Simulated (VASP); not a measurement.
Input of a VASP 6.6.1 run:

The input POSCAR:

```
BaHfO3
1.0
    4.3023705340      0.0000000000      0.0000000000
    0.0000000000      4.3023705340      0.0000000000
    0.0000000000      0.0000000000      4.1190220157
Ba Hf O
1 1 3
Direct
    0.0000000000      0.0000000000      0.0000000000
    0.5000000000      0.5000000000      0.5000000000
    0.5000000000      0.5000000000      0.0000000000
    0.5000000000      0.0000000000      0.5000000000
    0.0000000000      0.5000000000      0.5000000000
```

INCAR.step1

```
SYSTEM = BaHfO3
PREC = Accurate ; ENCUT = 520
EDIFF = 1E-5 ; ISMEAR = 0
SIGMA = 0.01 ; LREAL = .FALSE.
LASPH = .TRUE. ; NELM = 100
ALGO = Normal ; ISIF = 2
LWAVE = .TRUE. ; GGA = PE
NBANDS = 27 ; KPAR = 2
```

The input INCAR.step2:

```
SYSTEM = BaHfO3
PREC = Accurate ; ENCUT = 520
EDIFF = 1E-7 ; ISMEAR = 0
SIGMA = 0.01 ; LREAL = .FALSE.
LASPH = .TRUE. ; NELM = 100
ALGO = Normal ; ISIF = 2
LWAVE = .FALSE. ; LCHARG = .TRUE.
GGA = PE ; LHFCALC = .TRUE.
HFSCREEN = 0.2079 ; PRECFOCK = Fast
LVHAR = .TRUE. ; ISTART = 1
NBANDS = 27 ; KPAR = 2
```

The input KPOINTS:

```
regular mesh
0
G
  4 4 4
  0 0 0
```

Potentials or basis: VASP PAW PBE potentials, release 64 (Ba_sv, Hf_pv, O).

The run is started by

```bash
$ cat potpaw_PBE.64/Ba_sv/POTCAR potpaw_PBE.64/Hf_pv/POTCAR potpaw_PBE.64/O/POTCAR > POTCAR
$ cp INCAR.step1 INCAR
$ mpirun -np 2 vasp_std > vasp.out
$ cp INCAR.step2 INCAR
$ mpirun -np 2 vasp_std > vasp.out
```

Task: Predict the band gap on the k mesh.

Result: 4.78 eV (least direct gap 5.06 eV).

Task: Estimate the pressure.

Result: -7.8 GPa.

Stress tensor (GPa, compression positive):
```
-10.96   0.00   0.00
  0.00 -10.96   0.00
  0.00   0.00  -1.58
```

Caveat: the cell differs from its parent crystal (epitaxial xy strain +3.0%); the stress differs along the axes, from -11 to -2 GPa; the PAW data sets were made with another functional, which shifts forces and pressure a little; spin-orbit coupling is left out, which moves the levels of the heavy elements. A k mesh can miss the band edges.

Time and hardware: the HSE06 single point behind this (5 atoms in its input) needed 8.2 min of wall time on 2 MPI ranks of Intel Xeon 6975P-C (Granite Rapids). The host was shared with other jobs, which can slow a run.
